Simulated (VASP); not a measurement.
LuGaP2: single point with PBE

Crystal: LuGaP2.

```
Ga P Lu
1.0
     7.53946    0.00000    0.00000
     0.00000    7.53946    0.00000
     0.00000    0.00000    5.53873
Ga P Lu
4 8 4
Direct
  0.01649 0.99954 0.05737
  0.99353 0.50594 0.93668
  0.50213 0.96225 0.95967
  0.51641 0.52976 0.02343
  0.99805 0.00441 0.48471
  0.19042 0.27181 0.02662
  0.98501 0.50576 0.51580
  0.24494 0.75652 0.95841
  0.47606 0.01568 0.41508
  0.71344 0.20234 0.96412
  0.49543 0.49086 0.43766
  0.77567 0.75424 0.01103
  0.23272 0.25183 0.54182
  0.25207 0.77289 0.46595
  0.74481 0.23400 0.47984
  0.75514 0.75744 0.49818
```

```
Program                : VASP 6.6.1
Task                   : single point
Functional             : PBE
Potentials or basis    : VASP PAW PBE potentials, release 64 (Ga_d, P, Lu)
Cutoff                 : 520 eV
k mesh                 : 2 × 2 × 2
Occupations            : fermi-dirac, width 0.069 eV
Spin                   : no spin polarisation
Dipole correction      : no
Further INCAR settings : LREAL = Auto; ALGO = Normal; EDIFF = 1e-06; NBANDS = 110
```

* Pressure: 4.9 GPa
* Largest force: 1.773 eV/Å
* Band gap on the k mesh: zero (bands 96 and 97 overlap by 0.56 eV)

Forces in eV/Å, atoms in the order of the input:
```
Ga  -0.325  0.208 -0.397
Ga  -0.132  0.197  0.049
Ga   0.062  0.053  0.224
Ga   0.038 -0.301 -0.703
P   -0.392 -0.431  0.416
P    0.178 -0.069  0.312
P    0.175 -0.171 -0.742
P    0.153  0.046  0.219
P    0.737 -0.283  0.331
P    0.229  0.215  0.202
P   -0.425  0.674  1.009
P   -0.024 -0.208 -0.655
Lu   0.935  0.781 -0.228
Lu  -0.100 -1.769 -0.062
Lu  -0.027  1.385 -0.375
Lu  -1.082 -0.328  0.397
```

Stress tensor (GPa, compression positive):
```
 4.80  0.51 -0.62
 0.51  5.40  0.09
-0.62  0.09  4.36
```

Levels at points of the mesh, in eV from the Fermi level:
```
           k point  band 92  band 93  band 94  band 95  band 96  band 97  band 98  band 99  band 100  band 101
(0.00, 0.00, 0.00)    -1.37    -0.67    -0.35     0.09     0.16     0.30     0.31     0.53      0.67      1.08
(0.50, 0.00, 0.00)    -1.32    -1.02    -0.82    -0.55    -0.46    -0.09     0.45     0.89      1.05      1.74
(0.00, 0.50, 0.00)    -1.04    -0.85    -0.81    -0.66    -0.53    -0.40     0.37     0.78      1.38      1.61
(0.50, 0.50, 0.00)    -1.04    -0.91    -0.81    -0.63    -0.55     0.89     1.07     1.25      1.48      1.56
(0.00, 0.00, 0.50)    -0.75    -0.44    -0.34    -0.29    -0.12     0.15     0.93     0.98      1.98      2.17
(0.50, 0.00, 0.50)    -1.36    -1.16    -1.09    -0.73    -0.41     0.48     0.78     1.29      1.39      1.85
(0.00, 0.50, 0.50)    -1.42    -1.18    -1.01    -0.71    -0.50     0.36     0.88     1.10      1.53      1.62
(0.50, 0.50, 0.50)    -1.61    -0.79    -0.67    -0.50    -0.23     0.86     0.97     1.42      1.62      2.27
```

Wall time 5.7 min on 1 thread of AMD EPYC 9R45 96-Core Processor (Zen 5) (shared host), peak memory 0.43 GiB.

Caveat: the k points lie up to 0.57 Å⁻¹ apart, too coarse for converged energies and pressures of a metal; the atoms stand as in a frame of molecular dynamics; spin-orbit coupling is left out, which moves the levels of the heavy elements; forces of over 1 eV/Å act on the atoms, so gaps and moduli don't describe the material at rest.
